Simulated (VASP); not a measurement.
# Ba (Pm-3m) in VASP: notebook

Aim: see how the results for Ba move with the level of theory and the settings. Levels: PBE+D3(BJ), RPBE. Tasks: single point.

Program: VASP 6.6.1. These are calculated values, not measurements. Logs are shortened: lines on timing, memory, paths and dates and some standing lists are left out, and cuts for length are marked.

**1. The cell of the first run**

The structure is cubic, space group Pm-3m (No. 221). The conventional cell has a = 4.015 Å, b = 4.015 Å, c = 4.015 Å, α = 90.00°, β = 90.00°, γ = 90.00°. Within 5.3 Å of Ba (site symmetry m-3m) lie 6 Ba at 4.01 Å.

This isn't the form of Ba at room conditions, which is bcc.

**2. Single point, PBE+D3(BJ)**

The input, INCAR:

```
SYSTEM = Ba
PREC = Accurate
ENCUT = 500
EDIFF = 1E-6
ISMEAR = -1
SIGMA = 0.05
LREAL = .False.
LASPH = .True.
NELM = 120
ALGO = Normal
ISIF = 2
LWAVE = .False.
LCHARG = .False.
GGA = PE
IVDW = 12
NBANDS = 11
GGA_COMPAT = .False.
```

The input, KPOINTS:

```
regular mesh
0
Gamma
  13 13 13
  0 0 0
```

The input, POSCAR:

```
Ba
1.0
    4.0147631454      0.0000000000      0.0000000000
    0.0000000000      4.0147631454      0.0000000000
    0.0000000000      0.0000000000      4.0147631454
Ba
1
Direct
    0.0000000000      0.0000000000      0.0000000000
```

Potentials or basis: VASP PAW PBE potentials, release 64 (Ba_sv).

Run with:

```console
$ cat potpaw_PBE.64/Ba_sv/POTCAR > POTCAR
$ mpirun -np 1 vasp_std > vasp.out
```

OUTCAR:

```text
SYSTEM = Ba
   PREC = Accurate
   ENCUT = 500
   EDIFF = 1E-6
   ISMEAR = -1
   LREAL = .False.
   LASPH = .True.
   NELM = 120
   ISIF = 2
   GGA = PE
   IVDW = 12
 IVDW          = 12

 ion  position               nearest neighbor table
   1  0.000  0.000  0.000-

  LATTYP: Found a simple cubic cell.
 ALAT       =     4.0147631454

  Lattice vectors:

 A1 = (   4.0147631454,   0.0000000000,   0.0000000000)
 A2 = (   0.0000000000,   4.0147631454,   0.0000000000)
 A3 = (   0.0000000000,   0.0000000000,   4.0147631454)

Analysis of symmetry for initial positions (statically):
=====================================================================
 Subroutine PRICEL returns:
 Original cell was already a primitive cell.

 Routine SETGRP: Setting up the symmetry group for a
 simple cubic supercell.

 Subroutine GETGRP returns: Found 48 space group operations
 (whereof 48 operations were pure point group operations)
 out of a pool of 48 trial point group operations.

The static configuration has the point symmetry O_h .

Analysis of symmetry for dynamics (positions and initial velocities):
=====================================================================
 Subroutine PRICEL returns:
 Original cell was already a primitive cell.

 Routine SETGRP: Setting up the symmetry group for a
 simple cubic supercell.

 Subroutine GETGRP returns: Found 48 space group operations
 (whereof 48 operations were pure point group operations)
 out of a pool of 48 trial point group operations.

The dynamic configuration has the point symmetry O_h .

 Subroutine INISYM returns: Found 48 space group operations
 (whereof 48 operations are pure point group operations),
 and found     1 'primitive' translations

----------------------------------------------------------------------------------------

                                     Primitive cell

  volume of cell :      64.7112

  direct lattice vectors                    reciprocal lattice vectors
     4.014763145  0.000000000  0.000000000     0.249080696  0.000000000  0.000000000
     0.000000000  4.014763145  0.000000000     0.000000000  0.249080696  0.000000000
     0.000000000  0.000000000  4.014763145     0.000000000  0.000000000  0.249080696

  length of vectors
     4.014763145  4.014763145  4.014763145     0.249080696  0.249080696  0.249080696

  position of ions in fractional coordinates (direct lattice)
     0.000000000  0.000000000  0.000000000

  ion indices of the primitive-cell ions
   primitive index   ion index
                 1           1

----------------------------------------------------------------------------------------
[... 81 lines left out ...]
   NELECT =      10.0000    total number of electrons
   NUPDOWN=      -1.0000    fix difference up-down
   EMIN   =  10.00;   EMAX   =-10.00  energy-range for DOS
   EFERMI =   0.00;   METHOD = LEGACY
   ISMEAR =    -1;   SIGMA  =   0.05  broadening in eV -4-tet -1-fermi 0-gaus
   EFERMI_NEDOS =   21; number of points for ismear=-14 and -15
   IALGO  =     38    algorithm
   IMIX   =      4    mixing-type and parameters
     AMIX     =   0.40;   BMIX     =  1.00
     AMIX_MAG =   1.60;   BMIX_MAG =  1.00
  volume/ion in A,a.u.               =      64.71       436.69
  Fermi-wavevector in a.u.,A,eV,Ry     =   0.878513  1.660149 10.500776  0.771785
  Thomas-Fermi vector in A             =   1.998610
   LORBIT       =      0    0 simple, 1 ext, 2 COOP (PROOUT), +10 PAW based schemes
   GGA     = PE    functional components
   LHFCALC =     F    Hartree Fock is set to
   AEXX    =    0.0000 exact exchange contribution
   IVDW    =    12    specifies the selected vdW correction
   LEPSILON=     F    determine dielectric tensor
   LRPA    =     F    only Hartree local field effects (RPA)
 non-spin polarized calculation
  energy-cutoff  :      500.00
  volume of cell :       64.71
 maximum number of plane-waves:      1665
 NGX is ok and might be reduce to    30
   NGX = 15   NGY = 15   NGZ = 15

 number of electron      10.0000000 magnetization

 number of electron       9.9999999 magnetization

 Free energy of the ion-electron system (eV)
  ---------------------------------------------------
  ext. energy  EPLUGINS =         0.00000000
  ---------------------------------------------------
  free energy    TOTEN  =        -1.60017209 eV

  energy without entropy =       -1.59522673  energy(sigma->0) =       -1.59769941

 E-fermi :   1.4890     XC(G=0):  -7.3074

 val. band max:        1.4676998196   @ k =   0.4615   0.4615   0.4615
 cond. band min:       1.5309312251   @ k =   0.4615   0.4615   0.4615
 fundamental gap:      0.0632314056
 Fermi energy:         1.4890434872

 k-point     1 :       0.0000    0.0000    0.0000
  band No.  band energies     occupation
      1     -27.7328      2.00000
      2     -12.6081      2.00000
      3     -12.6081      2.00000
      4     -12.6081      2.00000
      5      -1.0775      2.00000
      6       1.5594      0.39350
      7       1.5594      0.39350
      8       6.1160      0.00000
      9       6.1160      0.00000
     10       6.1160      0.00000
     11       8.8081      0.00000
[... 309 lines left out ...]
 k-point    24 :       0.3846    0.3077    0.0000
  band No.  band energies     occupation
      1     -27.6583      2.00000
      2     -13.0945      2.00000
      3     -12.9663      2.00000
      4     -12.5217      2.00000
      5       0.9506      1.99996
      6       1.7609      0.00866
      7       3.5583      0.00000
      8       4.1104      0.00000
      9       4.4725      0.00000
     10       4.8922      0.00000
     11       7.5261      0.00000

 [... further k-points ...]

------------------------ aborting loop because EDIFF is reached ----------------------------------------

 Edisp (eV)   -0.19672

 E8    (eV) :    -0.1142

  FORCE on cell =-STRESS in cart. coord.  units (eV):
  Direction    XX          YY          ZZ          XY          YZ          ZX
  --------------------------------------------------------------------------------------
  -------------------------------------------------------------------------------------
  Total      -0.29608    -0.29608    -0.29608     0.00000     0.00000    -0.00000
  in kB      -7.33063    -7.33063    -7.33063     0.00000     0.00000    -0.00000
  external pressure =       -7.33 kB  Pullay stress =        0.00 kB

 VOLUME and BASIS-vectors are now :
 -----------------------------------------------------------------------------
  energy-cutoff  :      500.00
  volume of cell :       64.71
      direct lattice vectors                 reciprocal lattice vectors
     4.014763145  0.000000000  0.000000000     0.249080696  0.000000000  0.000000000
     0.000000000  4.014763145  0.000000000     0.000000000  0.249080696  0.000000000
     0.000000000  0.000000000  4.014763145     0.000000000  0.000000000  0.249080696

 POSITION                                       TOTAL-FORCE (eV/Angst)
 -----------------------------------------------------------------------------------
      0.00000      0.00000      0.00000         0.000000      0.000000      0.000000
 -----------------------------------------------------------------------------------
    total drift:                                0.000000      0.000000     -0.000000

  FREE ENERGIE OF THE ION-ELECTRON SYSTEM (eV)
  ---------------------------------------------------
  free  energy   TOTEN  =        -1.7968908539 eV

  energy  without entropy=       -1.7919454939  energy(sigma->0) =       -1.79441817
```

OSZICAR:

```text
N       E                     dE             d eps       ncg     rms          rms(c)
DAV:   1     0.556872492378E+02    0.55687E+02   -0.41033E+03  1856   0.718E+02
DAV:   2     0.127607462189E+01   -0.54411E+02   -0.53209E+02  2202   0.138E+02
DAV:   3    -0.151383093043E+01   -0.27899E+01   -0.27662E+01  2404   0.317E+01
DAV:   4    -0.159436120748E+01   -0.80530E-01   -0.80436E-01  2366   0.502E+00
DAV:   5    -0.159712875709E+01   -0.27675E-02   -0.27673E-02  2567   0.693E-01    0.179E+00
DAV:   6    -0.159819117581E+01   -0.10624E-02   -0.57653E-03  2342   0.648E-01    0.106E+00
DAV:   7    -0.159984927149E+01   -0.16581E-02   -0.13100E-02  2241   0.106E+00    0.711E-02
DAV:   8    -0.160017174600E+01   -0.32247E-03   -0.57819E-04  2428   0.168E-01    0.286E-02
DAV:   9    -0.160017220604E+01   -0.46004E-06   -0.12364E-05  2226   0.266E-02    0.288E-03
DAV:  10    -0.160017208672E+01    0.11932E-06   -0.73720E-07  1824   0.651E-03
   1 F= -.17968909E+01 E0= -.17944182E+01  d E =-.494536E-02
```

It took 37 s on 1 thread of Intel Xeon (Emerald Rapids), shared host; peak memory 0.21 GiB.

What came out:

```
Free energy                : -1.7969 eV
Pressure                   : -0.7 GPa
Dispersion energy per atom : -0.197 eV
```

Caveat: spin-orbit coupling is left out, which moves the levels of the heavy elements.

**3. Single point, RPBE**

This run uses another cell than the first one, of 60.09 Å³/atom.

The input, INCAR:

```
SYSTEM = Ba
PREC = Accurate
ENCUT = 500
EDIFF = 1E-6
ISMEAR = -1
SIGMA = 0.05
LREAL = .FALSE.
LASPH = .TRUE.
NELM = 120
ALGO = Normal
ISIF = 2
LWAVE = .FALSE.
LCHARG = .FALSE.
GGA = RP
NBANDS = 11
GGA_COMPAT = .FALSE.
```

The input, KPOINTS:

```
Automatic mesh
0
G
  13 13 13
  0 0 0
```

The input, POSCAR:

```
Ba
1.0
    3.9168027494      0.0000000000      0.0000000000
    0.0000000000      3.9168027494      0.0000000000
    0.0000000000      0.0000000000      3.9168027494
Ba
1
Direct
    0.0000000000      0.0000000000      0.0000000000
```

Potentials or basis: VASP PAW PBE potentials, release 64 (Ba_sv).

Run with:

```console
$ cat potpaw_PBE.64/Ba_sv/POTCAR > POTCAR
$ mpirun -np 1 vasp_std > vasp.out
```

Wall time 55 s (1 thread of Intel Xeon 8481C, shared host); peak memory 0.2 GiB.

It converged, with:

```
Free energy : -1.3536 eV
Pressure    : 1.0 GPa
```

Levels at points of the mesh, in eV from the Fermi level:
| k point | band 3 | band 4 | band 5 | band 6 | band 7 | band 8 |
| --- | --- | --- | --- | --- | --- | --- |
| (0.00, 0.00, 0.00) | -14.02 | -14.02 | -2.56 | 0.08 | 0.08 | 4.95 |

Caveat: the PAW data sets were made with another functional, which shifts forces and pressure a little; spin-orbit coupling is left out, which moves the levels of the heavy elements.
